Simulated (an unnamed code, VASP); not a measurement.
Cr: VASP beside the unnamed code

Contents of POSCAR:

```
Cr
1.0
   -1.4149597590      1.4149597590      1.4149597590
    1.4149597590     -1.4149597590      1.4149597590
    1.4149597590      1.4149597590     -1.4149597590
Cr
1
Direct
    0.0000000000      0.0000000000      0.0000000000
```

Contents of INCAR.step1:

```
PREC = Accurate
ENCUT = 550
ISMEAR = -1
SIGMA = 0.3
LREAL = False
LASPH = True
NELM = 120
NBANDS = 12
GGA = PE
ALGO = Normal
EDIFF = 1E-5
LWAVE = True
LCHARG = False
GGA_COMPAT = False
```

File INCAR.step2:

```
PREC = Accurate
ENCUT = 550
EDIFF = 1E-6
ISMEAR = -1
SIGMA = 0.3
LREAL = False
LASPH = True
NELM = 120
ALGO = Normal
ISIF = 2
LWAVE = False
LCHARG = True
METAGGA = R2SCAN
LMIXTAU = True
LELF = True
LVHAR = True
NBANDS = 12
ISTART = 1
GGA_COMPAT = False
```

KPOINTS

```
regular mesh
0
Gamma
  15 15 15
```

Input for the unnamed code:

```yaml
crystal:
  lattice:
    - [-1.414959759, 1.414959759, 1.414959759]
    - [1.414959759, -1.414959759, 1.414959759]
    - [1.414959759, 1.414959759, -1.414959759]
  atoms:
    - { symbol: Cr, position: [0.0, 0.0, 0.0] }
hamiltonian:
  xc: r2scan
  pseudopotentials:
    kind: paw
    paw:
      Cr: "pseudopotentials/Cr.paw"
basis:
  ecutwfc: 500
  fft_grid_basis: typed
kpoints:
  mp_grid: { grid: [15, 15, 15], shift: [0, 0, 0] }
magnetization:
  spin_polarized: false
scf:
  occupations: { method: fermi_dirac, width: 0.3 }
  lower_state_search: "off"
output:
  stress: true
```

Alike in both runs: task single point; functional r2SCAN; k mesh 15 × 15 × 15; occupations fermi-dirac, width 0.3 eV; no spin polarisation.

|  | VASP | unnamed code |
| --- | --- | --- |
| version | VASP 6.6.1 | unnamed code |
| potentials or method | VASP PAW PBE potentials, release 64 (Cr_pv) | plane waves (500 eV) with PAW, scalar-relativistic |
| plane-wave cutoff (eV) | 550 | 500 |
| valence electrons in the cell | 12 | 14 |

```csv
,VASP,unnamed code,unnamed code less VASP
pressure (GPa),2.3,1.6,-0.68
```

VASP's potentials were made for PBE, not for r2SCAN. VASP's potentials hold 12 valence electrons a cell and the unnamed code's 14, so a difference there can come from the potentials and not from the codes.

Time and hardware:

|  | VASP | unnamed code |
| --- | --- | --- |
| wall time | not given | 1.4 s |
| run on | 1 core | 2 threads |
| processor | Intel Xeon 8259CL | Arm Neoverse V1 |
| launch command | `mpirun -np 1 vasp_std > vasp.out` | `dft run input.yaml --threads 2 --pin off --max-ram 5120MiB --backend cpu --events-out ev --progress --plain --runs-dir out` |

Each time is that of a single run on a shared host, so it is rough. A time includes anything else that the run computed. The unnamed code was a development build.
